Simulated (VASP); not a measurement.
# GeSe in VASP: further runs

GeSe is run at these levels: PBE+D3(BJ); tasks: single point.

All numbers are computed with VASP 6.6.1; they aren't measurements. Logs are shortened: lines on timing, memory, paths and dates and some standing lists are left out, and cuts for length are marked.

### Step 1. The cell of the first run

The cell holds a slab with vacuum, 8 atoms: a = 3.963 Å, b = 4.233 Å, c = 22.702 Å, α = 90.00°, β = 90.00°, γ = 90.00°.

### Step 2. Single point, PBE+D3(BJ) (layers slid over each other)

Input file INCAR:

```
SYSTEM = GeSe
  ALGO = Normal
  DIPOL = 0.5 0.5 0.395
  EDIFF = 1E-6
  ENCUT = 410
  GGA = PE
  GGA_COMPAT = .False.
  IDIPOL = 3
  ISIF = 2
  ISMEAR = 0
  IVDW = 12
  LASPH = .True.
  LCHARG = .True.
  LDIPOL = .True.
  LELF = .True.
  LREAL = .False.
  LVACPOTAV = .True.
  LVHAR = .True.
  LWAVE = .False.
  NBANDS = 50
  NELM = 120
  NELMDL = -8
  PREC = Accurate
  SIGMA = 0.05
```

Input file KPOINTS:

```
k-points
0
Gamma
  7 6 1
  0 0 0
```

Input file POSCAR:

```
GeSe
1.0
    3.9628572741      0.0000000000      0.0000000000
    0.0000000000      4.2334888656      0.0000000000
    0.0000000000      0.0000000000     22.7020379072
Ge Se
4 4
Direct
    0.7500000000      0.5989649146      0.2021365043
    0.2500000000      0.0989649146      0.3088757230
    1.6250000000      1.4989649146      0.4801300033
    1.1250000000      0.9989649146      0.5868692220
    0.2500000000      0.0174857244      0.1982200901
    0.7500000000      0.5174857244      0.3127921371
    1.1250000000      0.9174857244      0.4762135892
    1.6250000000      1.4174857244      0.5907856362
```

Potentials or basis: VASP PAW PBE potentials, release 64 (Ge_d, Se).

Run with:

```sh
$ cat potpaw_PBE.64/Ge_d/POTCAR potpaw_PBE.64/Se/POTCAR > POTCAR
$ mpirun -np 1 vasp_std > vasp.out
```

OUTCAR:

```text
SYSTEM = GeSe
   EDIFF = 1E-6
   ENCUT = 410
   GGA = PE
   ISIF = 2
   ISMEAR = 0
   IVDW = 12
   LASPH = .True.
   LREAL = .False.
   NELM = 120
   NELMDL = -8
   PREC = Accurate
 IVDW          = 12

 ion  position               nearest neighbor table
   1  0.750  0.599  0.202-   6 2.54   5 2.66   5 2.66
   2  0.250  0.099  0.309-   5 2.54   6 2.66   6 2.66
   3  0.625  0.499  0.480-   8 2.54   7 2.66   7 2.66
   4  0.125  0.999  0.587-   7 2.54   8 2.66   8 2.66
   5  0.250  0.017  0.198-   2 2.54   1 2.66   1 2.66
   6  0.750  0.517  0.313-   1 2.54   2 2.66   2 2.66
   7  0.125  0.917  0.476-   4 2.54   3 2.66   3 2.66
   8  0.625  0.417  0.591-   3 2.54   4 2.66   4 2.66

  LATTYP: Found a simple orthorhombic cell.
 ALAT       =     3.9628572741
 B/A-ratio  =     1.0682920360
 C/A-ratio  =     5.7287044011

  Lattice vectors:

 A1 = (   3.9628572741,   0.0000000000,   0.0000000000)
 A2 = (   0.0000000000,   4.2334888656,   0.0000000000)
 A3 = (   0.0000000000,   0.0000000000,  22.7020379072)

Analysis of symmetry for initial positions (statically):
=====================================================================
 Subroutine PRICEL returns:
 Original cell was already a primitive cell.

 Routine SETGRP: Setting up the symmetry group for a
 simple orthorhombic supercell.

 Subroutine GETGRP returns: Found  1 space group operations
 (whereof  1 operations were pure point group operations)
 out of a pool of  8 trial point group operations.

The static configuration has the point symmetry C_1 .

Analysis of symmetry for dynamics (positions and initial velocities):
=====================================================================
 Subroutine PRICEL returns:
 Original cell was already a primitive cell.

 Routine SETGRP: Setting up the symmetry group for a
 simple orthorhombic supercell.

 Subroutine GETGRP returns: Found  1 space group operations
 (whereof  1 operations were pure point group operations)
 out of a pool of  8 trial point group operations.

The dynamic configuration has the point symmetry C_1 .

 Subroutine INISYM returns: Found  1 space group operations
 (whereof  1 operations are pure point group operations),
 and found     1 'primitive' translations

----------------------------------------------------------------------------------------

                                     Primitive cell

  volume of cell :     380.8656

  direct lattice vectors                    reciprocal lattice vectors
     3.962857274  0.000000000  0.000000000     0.252343178  0.000000000  0.000000000
     0.000000000  4.233488866  0.000000000     0.000000000  0.236211794  0.000000000
     0.000000000  0.000000000 22.702037907     0.000000000  0.000000000  0.044048909

  length of vectors
     3.962857274  4.233488866 22.702037907     0.252343178  0.236211794  0.044048909

  position of ions in fractional coordinates (direct lattice)
     0.750000000  0.598964915  0.202136504
     0.250000000  0.098964915  0.308875723
     0.625000000  0.498964915  0.480130003
     0.125000000  0.998964915  0.586869222
     0.250000000  0.017485724  0.198220090
     0.750000000  0.517485724  0.312792137
     0.125000000  0.917485724  0.476213589
     0.625000000  0.417485724  0.590785636

  ion indices of the primitive-cell ions
   primitive index   ion index
                 1           1
                 2           2
                 3           3
                 4           4
                 5           5
                 6           6
                 7           7
                 8           8

----------------------------------------------------------------------------------------

 KPOINTS: k-points

Automatic generation of k-mesh.
 Grid dimensions read from file:
 generate k-points for:    7    6    1

 Generating k-lattice:

  Cartesian coordinates                     Fractional coordinates (reciprocal lattice)
     0.036049025  0.000000000  0.000000000     0.142857143  0.000000000  0.000000000
     0.000000000  0.039368632  0.000000000     0.000000000  0.166666667  0.000000000
     0.000000000  0.000000000  0.044048909     0.000000000  0.000000000  1.000000000

  Length of vectors
     0.036049025  0.039368632  0.044048909

  Shift w.r.t. Gamma in fractional coordinates (k-lattice)
     0.000000000  0.000000000  0.000000000

 Subroutine IBZKPT returns following result:
 ===========================================

 Found     22 irreducible k-points:

 Following reciprocal coordinates:
            Coordinates               Weight
  0.000000  0.000000  0.000000      1.000000
  0.142857  0.000000  0.000000      2.000000
  0.285714  0.000000  0.000000      2.000000
  0.428571  0.000000  0.000000      2.000000
  0.000000  0.166667  0.000000      2.000000
  0.142857  0.166667  0.000000      2.000000
[... 14 lines left out ...]
  0.285714  0.500000  0.000000      2.000000
  0.428571  0.500000  0.000000      2.000000
   k-points           NKPTS =     22   k-points in BZ     NKDIM =     22   number of bands    NBANDS=     50
   number of dos      NEDOS =    301   number of ions     NIONS =      8
   total plane-waves  NPLWV = 117600
   dimension x,y,z NGX =    28 NGY =   28 NGZ =  150
   dimension x,y,z NGXF=    56 NGYF=   56 NGZF=  300
   ions per type =               4   4
   NGX,Y,Z   is equivalent  to a cutoff of  11.75, 11.00, 10.98 a.u.
   NGXF,Y,Z  is equivalent  to a cutoff of  23.49, 21.99, 21.97 a.u.
 SYSTEM =  GeSe
   PREC   = accura    normal or accurate (medium, high low for compatibility)
   ISTART =      0    job   : 0-new  1-cont  2-samecut
   ICHARG =      2    charge: 1-file 2-atom 10-const
   ISPIN  =      1    spin polarized calculation?
   LNONCOLLINEAR =      F non collinear calculations
   LSORBIT =      F    spin-orbit coupling
   LASPH  =      T    aspherical Exc in radial PAW
   ENCUT  =  410.0 eV  30.13 Ry    5.49 a.u.   6.54  6.99 37.48*2*pi/ulx,y,z
   NELM   =    120;   NELMIN=  2; NELMDL= -8     # of ELM steps
   EDIFF  = 0.1E-05   stopping-criterion for ELM
   LREAL  =      F    real-space projection
   EDIFFG = 0.1E-04   stopping-criterion for IOM
   NSW    =      0    number of steps for IOM
   IBRION =     -1    ionic relax: 0-MD 1-quasi-New 2-CG
   NFREE  =      0    steps in history (QN), initial steepest desc. (CG)
   ISIF   =      2    stress and relaxation
   ISYM   =      2    0-nonsym 1-usesym 2-fastsym
   POTIM  = 0.5000    time-step for ionic-motion
   TEBEG  =    0.0;   TEEND  =   0.0 temperature during run
   PSTRESS=    0.0 pullay stress
   NELECT =      80.0000    total number of electrons
   NUPDOWN=      -1.0000    fix difference up-down
   EMIN   =  10.00;   EMAX   =-10.00  energy-range for DOS
   EFERMI =   0.00;   METHOD = LEGACY
   ISMEAR =     0;   SIGMA  =   0.05  broadening in eV -4-tet -1-fermi 0-gaus
   EFERMI_NEDOS =   21; number of points for ismear=-14 and -15
   IALGO  =     38    algorithm
   IMIX   =      4    mixing-type and parameters
     AMIX     =   0.40;   BMIX     =  1.00
     AMIX_MAG =   1.60;   BMIX_MAG =  1.00
  volume/ion in A,a.u.               =      47.61       321.28
  Fermi-wavevector in a.u.,A,eV,Ry     =   0.973153  1.838992 12.885070  0.947026
  Thomas-Fermi vector in A             =   2.103509
   LORBIT       =      0    0 simple, 1 ext, 2 COOP (PROOUT), +10 PAW based schemes
   GGA     = PE    functional components
   LHFCALC =     F    Hartree Fock is set to
   AEXX    =    0.0000 exact exchange contribution
   IVDW    =    12    specifies the selected vdW correction
   LEPSILON=     F    determine dielectric tensor
   LRPA    =     F    only Hartree local field effects (RPA)
 non-spin polarized calculation
 Gauss-broadening in eV      SIGMA  =   0.05
  energy-cutoff  :      410.00
  volume of cell :      380.87
 maximum number of plane-waves:      7222
 NGX is ok and might be reduce to    28
   NGX = 13   NGY = 13   NGZ = 75

 dipolmoment           0.000000      0.000000     -0.000003 electrons x Angstroem

 number of electron      80.0000018 magnetization

 dipolmoment           0.000000      0.000000      0.003013 electrons x Angstroem

 Free energy of the ion-electron system (eV)
  ---------------------------------------------------
  ext. energy  EPLUGINS =         0.00000000
  ---------------------------------------------------
  free energy    TOTEN  =       -33.74095628 eV

  energy without entropy =      -33.74095628  energy(sigma->0) =      -33.74095628

 E-fermi :  -0.1438     XC(G=0):  -5.4379

 val. band max:       -0.3767224166   @ k =   0.0000   0.3333   0.0000
 cond. band min:       0.8602436237   @ k =   0.4286   0.0000   0.0000
 fundamental gap:      1.2369660403
 Fermi energy:        -0.1437861691

 k-point     1 :       0.0000    0.0000    0.0000
  band No.  band energies     occupation
      1     -24.8231      2.00000
      2     -24.8228      2.00000
      3     -24.8109      2.00000
      4     -24.8103      2.00000
      5     -24.8038      2.00000
      6     -24.7910      2.00000
[... 42 lines left out ...]
     49       3.9554      0.00000
     50       4.4457      0.00000

 k-point     2 :       0.1429    0.0000    0.0000
  band No.  band energies     occupation
      1     -24.8238      2.00000
      2     -24.8219      2.00000
      3     -24.8119      2.00000
      4     -24.8092      2.00000
      5     -24.8034      2.00000
      6     -24.7913      2.00000
[... 42 lines left out ...]
     49       4.1375      0.00000
     50       4.4873      0.00000

 k-point     3 :       0.2857    0.0000    0.0000
  band No.  band energies     occupation
      1     -24.8253      2.00000
      2     -24.8197      2.00000
      3     -24.8133      2.00000
      4     -24.8072      2.00000
      5     -24.8024      2.00000
      6     -24.7919      2.00000
[... 42 lines left out ...]
     49       3.2585      0.00000
     50       3.3127      0.00000

 k-point     4 :       0.4286    0.0000    0.0000
  band No.  band energies     occupation
      1     -24.8264      2.00000
      2     -24.8184      2.00000
      3     -24.8139      2.00000
      4     -24.8056      2.00000
      5     -24.8016      2.00000
      6     -24.7923      2.00000
[... 893 lines left out ...]
 k-point    21 :       0.2857    0.5000    0.0000
  band No.  band energies     occupation
      1     -24.8272      2.00000
      2     -24.8195      2.00000
      3     -24.8153      2.00000
      4     -24.8070      2.00000
      5     -24.7996      2.00000
      6     -24.7926      2.00000
[... 42 lines left out ...]
     49       4.7957      0.00000
     50       4.8143      0.00000

 k-point    22 :       0.4286    0.5000    0.0000
  band No.  band energies     occupation
      1     -24.8289      2.00000
      2     -24.8194      2.00000
      3     -24.8153      2.00000
      4     -24.8054      2.00000
      5     -24.7994      2.00000
      6     -24.7938      2.00000
[... 42 lines left out ...]
     49       5.1166      0.00000
     50       5.1606      0.00000

------------------------ aborting loop because EDIFF is reached ----------------------------------------

 Edisp (eV)   -2.20168

 E8    (eV) :    -0.9735

  FORCE on cell =-STRESS in cart. coord.  units (eV):
  Direction    XX          YY          ZZ          XY          YZ          ZX
  --------------------------------------------------------------------------------------
  -------------------------------------------------------------------------------------
  Total      -0.18804    -0.16689    -0.77125     0.00272     0.05019     0.05143
  in kB      -0.79102    -0.70205    -3.24441     0.01143     0.21115     0.21636
  external pressure =       -1.58 kB  Pullay stress =        0.00 kB

 VOLUME and BASIS-vectors are now :
 -----------------------------------------------------------------------------
  energy-cutoff  :      410.00
  volume of cell :      380.87
      direct lattice vectors                 reciprocal lattice vectors
     3.962857274  0.000000000  0.000000000     0.252343178  0.000000000  0.000000000
     0.000000000  4.233488866  0.000000000     0.000000000  0.236211794  0.000000000
     0.000000000  0.000000000 22.702037907     0.000000000  0.000000000  0.044048909

 POSITION                                       TOTAL-FORCE (eV/Angst)
 -----------------------------------------------------------------------------------
      2.97214      2.53571      4.58891         0.001793      0.019374     -0.028201
      0.99071      0.41897      7.01211        -0.005285     -0.034141      0.197477
      2.47679      2.11236     10.89993         0.010074     -0.003211     -0.195056
      0.49536      4.22911     13.32313        -0.001450      0.012736      0.022655
      0.99071      0.07403      4.50000        -0.004404     -0.016223     -0.066636
      2.97214      2.19077      7.10102        -0.002609      0.017754      0.151239
      0.49536      3.88417     10.81102        -0.001383      0.012108     -0.146440
      2.47679      1.76742     13.41204         0.003264     -0.008398      0.064961
 -----------------------------------------------------------------------------------
    total drift:                               -0.000112      0.003543      0.000770

  FREE ENERGIE OF THE ION-ELECTRON SYSTEM (eV)
  ---------------------------------------------------
  free  energy   TOTEN  =       -35.9426405177 eV

  energy  without entropy=      -35.9426405177  energy(sigma->0) =      -35.94264052

 vacuum level on the upper side and lower side of the slab         4.313         4.281
```

Wall time 11 min (1 thread of Oxide Virtual Turin-like, shared host); peak memory 0.43 GiB.

What came out:

```yaml
Free_energy: -35.9426 eV
Largest_force: 0.200 eV/Å
Band_gap_on_the_k_mesh: 1.24 eV (least direct gap 1.54 eV)
Dispersion_energy_per_atom: -0.275 eV
```

Forces on the atoms (eV/Å):
```
Ge   0.002  0.019 -0.028
Ge  -0.005 -0.034  0.197
Ge   0.010 -0.003 -0.195
Ge  -0.001  0.013  0.023
Se  -0.004 -0.016 -0.067
Se  -0.003  0.018  0.151
Se  -0.001  0.012 -0.146
Se   0.003 -0.008  0.065
```

Caveat: the cell differs from its parent crystal (layers slid over each other).

(Part 1 of 2 ends here.)
